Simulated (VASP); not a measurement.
# MoIr4 (R-3m) in VASP: further runs

MoIr4 is run at these levels: PBEsol; tasks: single point.

Program: VASP 6.6.1. These are calculated values, not measurements. Logs are shortened: lines on timing, memory, paths and dates and some standing lists are left out, and cuts for length are marked.

### 1 The cell of the first run

The structure is trigonal, space group R-3m (No. 166). The conventional cell has a = 2.715 Å, b = 2.715 Å, c = 33.485 Å, α = 90.00°, β = 90.00°, γ = 120.00°. Ir (site symmetry 3m) has 9 Ir at 2.72 to 2.75 Å and 3 Mo at 2.72 Å within 3.6 Å. Ir (site symmetry 3m) has 12 Ir at 2.69 to 2.75 Å within 3.6 Å. Mo (site symmetry -3m) has 6 Mo at 2.72 Å and 6 Ir at 2.72 Å within 3.6 Å.

### 2 Single point, PBEsol

Input file INCAR:

```
ALGO = Fast
EDIFF = 1E-6
ENCUT = 520
GGA = PS
ISIF = 2
ISMEAR = -1
LASPH = True
LCHARG = True
LELF = True
LREAL = False
LVHAR = True
LWAVE = False
NBANDS = 33
NELM = 100
PREC = Accurate
SIGMA = 0.05
```

Input file KPOINTS:

```
k-points
0
Gamma
  11 11 11
```

Input file POSCAR:

```
MoIr4
1.0
    1.3575844046      0.7838017215     11.1615721858
   -1.3575844046      0.7838017215     11.1615721858
    0.0000000000     -1.5676034429     11.1615721858
Ir Mo
4 1
Direct
    0.6002483790      0.6002483790      0.6002483790
    0.1993539431      0.1993539431      0.1993539431
    0.8006460569      0.8006460569      0.8006460569
    0.3997516210      0.3997516210      0.3997516210
    0.0000000000      0.0000000000      0.0000000000
```

Potentials or basis: VASP PAW PBE potentials, release 64 (Ir, Mo_sv).

Run with:

```sh
> cat potpaw_PBE.64/Ir/POTCAR potpaw_PBE.64/Mo_sv/POTCAR > POTCAR
> mpirun -np 1 vasp_std > vasp.out
```

OUTCAR:

```text
EDIFF = 1E-6
   ENCUT = 520
   GGA = PS
   ISIF = 2
   ISMEAR = -1
   LASPH = True
   LREAL = False
   NELM = 100
   PREC = Accurate

 ion  position               nearest neighbor table
   1  0.600  0.600  0.600-   5 2.72   5 2.72   5 2.72   2 2.75   2 2.75   2 2.75
   2  0.199  0.199  0.199-   3 2.69   3 2.69   3 2.69   1 2.75   1 2.75   1 2.75
   3  0.801  0.801  0.801-   2 2.69   2 2.69   2 2.69   4 2.75   4 2.75   4 2.75
   4  0.400  0.400  0.400-   5 2.72   5 2.72   5 2.72   3 2.75   3 2.75   3 2.75
   5  0.000  0.000  0.000-   1 2.72   1 2.72   4 2.72   4 2.72   1 2.72   4 2.72

  LATTYP: Found a trigonal (rhomboedric) cell.
 ALAT       =    11.2711168130
 COS(alpha) =     0.9709845190

  Lattice vectors:

 A1 = (   1.3575844046,   0.7838017215,  11.1615721858)
 A2 = (  -1.3575844046,   0.7838017215,  11.1615721858)
 A3 = (   0.0000000000,  -1.5676034429,  11.1615721858)

Analysis of symmetry for initial positions (statically):
=====================================================================
 Subroutine PRICEL returns:
 Original cell was already a primitive cell.

 Routine SETGRP: Setting up the symmetry group for a
 trigonal (rhombohedral) supercell.

 Subroutine GETGRP returns: Found 12 space group operations
 (whereof 12 operations were pure point group operations)
 out of a pool of 12 trial point group operations.

The static configuration has the point symmetry D_3d.

Analysis of symmetry for dynamics (positions and initial velocities):
=====================================================================
 Subroutine PRICEL returns:
 Original cell was already a primitive cell.

 Routine SETGRP: Setting up the symmetry group for a
 trigonal (rhombohedral) supercell.

 Subroutine GETGRP returns: Found 12 space group operations
 (whereof 12 operations were pure point group operations)
 out of a pool of 12 trial point group operations.

The dynamic configuration has the point symmetry D_3d.

 Subroutine INISYM returns: Found 12 space group operations
 (whereof 12 operations are pure point group operations),
 and found     1 'primitive' translations

----------------------------------------------------------------------------------------

                                     Primitive cell

  volume of cell :      71.2606

  direct lattice vectors                    reciprocal lattice vectors
     1.357584405  0.783801722 11.161572186     0.368301226  0.212638812  0.029864371
    -1.357584405  0.783801722 11.161572186    -0.368301226  0.212638812  0.029864371
     0.000000000 -1.567603443 11.161572186     0.000000000 -0.425277623  0.029864371

  length of vectors
    11.271116813 11.271116813 11.271116813     0.426324920  0.426324920  0.426324920

  position of ions in fractional coordinates (direct lattice)
     0.600248379  0.600248379  0.600248379
     0.199353943  0.199353943  0.199353943
     0.800646057  0.800646057  0.800646057
     0.399751621  0.399751621  0.399751621
     0.000000000  0.000000000  0.000000000

  ion indices of the primitive-cell ions
   primitive index   ion index
                 1           1
                 2           2
                 3           3
                 4           4
                 5           5

----------------------------------------------------------------------------------------

 KPOINTS: k-points

Automatic generation of k-mesh.
 Grid dimensions read from file:
 generate k-points for:   11   11   11

 Generating k-lattice:

  Cartesian coordinates                     Fractional coordinates (reciprocal lattice)
     0.033481930  0.019330801  0.002714943     0.090909091 -0.000000000  0.000000000
    -0.033481930  0.019330801  0.002714943    -0.000000000  0.090909091  0.000000000
     0.000000000 -0.038661602  0.002714943     0.000000000  0.000000000  0.090909091

  Length of vectors
     0.038756811  0.038756811  0.038756811

  Shift w.r.t. Gamma in fractional coordinates (k-lattice)
     0.000000000  0.000000000  0.000000000

 Subroutine IBZKPT returns following result:
 ===========================================

 Found    146 irreducible k-points:

 Following reciprocal coordinates:
            Coordinates               Weight
  0.000000  0.000000  0.000000      1.000000
  0.090909  0.000000  0.000000      6.000000
  0.181818  0.000000 -0.000000      6.000000
  0.272727  0.000000  0.000000      6.000000
  0.363636  0.000000  0.000000      6.000000
  0.454545  0.000000  0.000000      6.000000
[... 16 lines left out ...]
 -0.272727  0.181818 -0.000000     12.000000
 -0.181818  0.181818  0.000000      6.000000
 [... further k-points ...]
   k-points           NKPTS =    146   k-points in BZ     NKDIM =    146   number of bands    NBANDS=     33
   number of dos      NEDOS =    301   number of ions     NIONS =      5
   total plane-waves  NPLWV = 592704
   dimension x,y,z NGX =    84 NGY =   84 NGZ =   84
   dimension x,y,z NGXF=   168 NGYF=  168 NGZF=  168
   ions per type =               4   1
   NGX,Y,Z   is equivalent  to a cutoff of  12.39, 12.39, 12.39 a.u.
   NGXF,Y,Z  is equivalent  to a cutoff of  24.78, 24.78, 24.78 a.u.
 SYSTEM =  unknown system
   PREC   = accura    normal or accurate (medium, high low for compatibility)
   ISTART =      0    job   : 0-new  1-cont  2-samecut
   ICHARG =      2    charge: 1-file 2-atom 10-const
   ISPIN  =      1    spin polarized calculation?
   LNONCOLLINEAR =      F non collinear calculations
   LSORBIT =      F    spin-orbit coupling
   LASPH  =      T    aspherical Exc in radial PAW
   ENCUT  =  520.0 eV  38.22 Ry    6.18 a.u.  20.96 20.96 20.96*2*pi/ulx,y,z
   NELM   =    100;   NELMIN=  2; NELMDL= -5     # of ELM steps
   EDIFF  = 0.1E-05   stopping-criterion for ELM
   LREAL  =      F    real-space projection
   EDIFFG = 0.1E-04   stopping-criterion for IOM
   NSW    =      0    number of steps for IOM
   IBRION =     -1    ionic relax: 0-MD 1-quasi-New 2-CG
   NFREE  =      0    steps in history (QN), initial steepest desc. (CG)
   ISIF   =      2    stress and relaxation
   ISYM   =      2    0-nonsym 1-usesym 2-fastsym
   POTIM  = 0.5000    time-step for ionic-motion
   TEBEG  =    0.0;   TEEND  =   0.0 temperature during run
   PSTRESS=    0.0 pullay stress
   NELECT =      50.0000    total number of electrons
   NUPDOWN=      -1.0000    fix difference up-down
   EMIN   =  10.00;   EMAX   =-10.00  energy-range for DOS
   EFERMI =   0.00;   METHOD = LEGACY
   ISMEAR =    -1;   SIGMA  =   0.05  broadening in eV -4-tet -1-fermi 0-gaus
   EFERMI_NEDOS =   21; number of points for ismear=-14 and -15
   IALGO  =     68    algorithm
   IMIX   =      4    mixing-type and parameters
     AMIX     =   0.40;   BMIX     =  1.00
     AMIX_MAG =   1.60;   BMIX_MAG =  1.00
  volume/ion in A,a.u.               =      14.25        96.18
  Fermi-wavevector in a.u.,A,eV,Ry     =   1.454727  2.749036 28.793080  2.116232
  Thomas-Fermi vector in A             =   2.571844
   LORBIT       =      0    0 simple, 1 ext, 2 COOP (PROOUT), +10 PAW based schemes
   GGA     = PS    functional components
   LHFCALC =     F    Hartree Fock is set to
   AEXX    =    0.0000 exact exchange contribution
   IVDW    =     0    specifies the selected vdW correction
   LEPSILON=     F    determine dielectric tensor
   LRPA    =     F    only Hartree local field effects (RPA)
 non-spin polarized calculation
 RMM-DIIS sequential band-by-band and
  energy-cutoff  :      520.00
  volume of cell :       71.26
 maximum number of plane-waves:      1943
   NGX = 41   NGY = 41   NGZ = 41

 number of electron      50.0000000 magnetization

 Free energy of the ion-electron system (eV)
  ---------------------------------------------------
  ext. energy  EPLUGINS =         0.00000000
  ---------------------------------------------------
  free energy    TOTEN  =       -51.39579183 eV

  energy without entropy =      -51.34730948  energy(sigma->0) =      -51.37155066

 E-fermi :  10.8008     XC(G=0): -14.0556

 val. band max:       10.8004431763   @ k =   0.4545   0.2727   0.0909
 cond. band min:      10.8030544811   @ k =   0.2727   0.2727   0.2727
 fundamental gap:      0.0026113048
 Fermi energy:        10.8008303969

 k-point     1 :       0.0000    0.0000    0.0000
  band No.  band energies     occupation
      1     -50.2067      2.00000
      2     -24.4284      2.00000
      3     -23.5073      2.00000
      4     -23.5073      2.00000
      5       0.0537      2.00000
      6       1.4669      2.00000
[... 25 lines left out ...]
     32      11.3123      0.00007
     33      13.4528      0.00000

 k-point     2 :       0.0909    0.0000    0.0000
  band No.  band energies     occupation
      1     -50.1879      2.00000
      2     -24.4098      2.00000
      3     -23.6300      2.00000
      4     -23.5348      2.00000
      5       0.3777      2.00000
      6       1.7641      2.00000
[... 25 lines left out ...]
     32      12.3178      0.00000
     33      13.4749      0.00000

 k-point     3 :       0.1818    0.0000   -0.0000
  band No.  band energies     occupation
      1     -50.1369      2.00000
      2     -24.3597      2.00000
      3     -23.9519      2.00000
      4     -23.6080      2.00000
      5       1.2682      2.00000
      6       2.5112      2.00000
[... 25 lines left out ...]
     32      13.4722      0.00000
     33      13.9947      0.00000

 k-point     4 :       0.2727    0.0000    0.0000
  band No.  band energies     occupation
      1     -50.0694      2.00000
      2     -24.3590      2.00000
      3     -24.2935      2.00000
      4     -23.7026      2.00000
      5       2.4089      2.00000
      6       3.1761      2.00000
[... 673 lines left out ...]
     32      16.2712      0.00000
     33      16.9421      0.00000

 k-point    23 :      -0.2727    0.1818   -0.0000
  band No.  band energies     occupation
      1     -49.9835      2.00000
      2     -24.6771      2.00000
      3     -24.2095      2.00000
      4     -24.0127      2.00000
      5       3.8325      2.00000
      6       4.0370      2.00000
[... 25 lines left out ...]
     32      15.2598      0.00000
     33      17.0840      0.00000

 k-point    24 :      -0.1818    0.1818    0.0000
  band No.  band energies     occupation
      1     -50.0366      2.00000
      2     -24.4555      2.00000
      3     -24.2613      2.00000
      4     -23.8522      2.00000
      5       3.1267      2.00000
      6       3.7518      2.00000
[... 25 lines left out ...]
     32      13.9982      0.00000
     33      16.0422      0.00000

 [... further k-points ...]

------------------------ aborting loop because EDIFF is reached ----------------------------------------

  FORCE on cell =-STRESS in cart. coord.  units (eV):
  Direction    XX          YY          ZZ          XY          YZ          ZX
  --------------------------------------------------------------------------------------
  -------------------------------------------------------------------------------------
  Total        0.5175164      0.5175164      0.4920647      0.0000000      0.0000000      0.0000000
  in kB       11.6354997     11.6354997     11.0632607      0.0000000      0.0000000      0.0000000
  external PRESSURE =      11.4447534 kB  Pullay stress =       0.0000000 kB

 VOLUME and BASIS-vectors are now :
 -----------------------------------------------------------------------------
  energy-cutoff  :      520.00
  volume of cell :       71.26
      direct lattice vectors                 reciprocal lattice vectors
     1.357584405  0.783801722 11.161572186     0.368301226  0.212638812  0.029864371
    -1.357584405  0.783801722 11.161572186    -0.368301226  0.212638812  0.029864371
     0.000000000 -1.567603443 11.161572186     0.000000000 -0.425277623  0.029864371

 POSITION                                       TOTAL-FORCE (eV/Angst)
 -----------------------------------------------------------------------------------
      0.00000      0.00000     20.09915         0.000000      0.000000      0.029309
      0.00000      0.00000      6.67531         0.000000      0.000000      0.010233
      0.00000      0.00000     26.80941         0.000000     -0.000000     -0.010233
      0.00000      0.00000     13.38557         0.000000     -0.000000     -0.029309
      0.00000      0.00000      0.00000         0.000000      0.000000     -0.000000
 -----------------------------------------------------------------------------------
    total drift:                               -0.000000     -0.000000      0.000000

  FREE ENERGIE OF THE ION-ELECTRON SYSTEM (eV)
  ---------------------------------------------------
  free  energy   TOTEN  =       -51.3957918338 eV

  energy  without entropy=      -51.3473094765  energy(sigma->0) =      -51.37155066
```

It took 76 min on 1 thread of Intel Xeon 6975P-C (Granite Rapids), shared host; peak memory 1.4 GiB.

Results:

| Quantity | Value |
| --- | --- |
| Free energy | -51.3958 eV |
| Pressure | 1.1 GPa |
| Largest force | 0.029 eV/Å |
| Band gap on the k mesh | zero (bands 25 and 26 overlap by 2.53 eV) |

Forces in eV/Å, atoms in the order of the input:
```
Ir   0.000  0.000  0.029
Ir   0.000  0.000  0.010
Ir   0.000  0.000 -0.010
Ir   0.000  0.000 -0.029
Mo   0.000  0.000  0.000
```

Caveat: the PAW data sets were made with another functional, which shifts forces and pressure a little; spin-orbit coupling is left out, which moves the levels of the heavy elements.

### 3 Single point, PBEsol

Input file INCAR:

```
SYSTEM = MoIr4
PREC     = Accurate       ! precision mode
ENCUT    = 520            ! plane-wave cutoff, eV
EDIFF    = 1E-6           ! SCF threshold, eV
ISMEAR   = -1             ! smearing method
SIGMA    = 0.05           ! smearing width, eV
LREAL    = .False.        ! projectors in reciprocal space
LASPH    = .True.         ! aspherical terms in the spheres
NELM     = 60             ! most SCF steps
ALGO     = Fast           ! electronic algorithm
ISIF     = 2              ! what is computed and relaxed
LWAVE    = .False.        ! write WAVECAR
LCHARG   = .False.        ! write CHGCAR
GGA      = PS             ! functional
NBANDS   = 33             ! bands
```

Input file KPOINTS:

```
Automatic mesh
0
Gamma
  11 11 11
  0 0 0
```

POSCAR is that of step 2.

Potentials or basis: VASP PAW PBE potentials, release 64 (Ir, Mo_sv).

Run with:

```sh
> cat potpaw_PBE.64/Ir/POTCAR potpaw_PBE.64/Mo_sv/POTCAR > POTCAR
> mpirun -np 1 vasp_std > vasp.out
```

It took 66 min on 1 thread of Intel Xeon 6975P-C (Granite Rapids), shared host; peak memory 1.4 GiB.

Results (log left out):

```
Free energy            : -51.3958 eV
Pressure               : 1.1 GPa
Largest force          : 0.029 eV/Å
Band gap on the k mesh : zero (bands 25 and 26 overlap by 2.53 eV)
```

Forces on the atoms (eV/Å):
```
Ir   0.000  0.000  0.029
Ir   0.000  0.000  0.010
Ir   0.000  0.000 -0.010
Ir   0.000  0.000 -0.029
Mo   0.000  0.000  0.000
```

Levels at points of the mesh, in eV from the Fermi level:
```
           k point  band 22  band 23  band 24  band 25  band 26  band 27
(0.00, 0.00, 0.00)    -1.72    -1.55    -1.40    -1.08    -1.08    -1.07
```

Caveat: the PAW data sets were made with another functional, which shifts forces and pressure a little; spin-orbit coupling is left out, which moves the levels of the heavy elements.
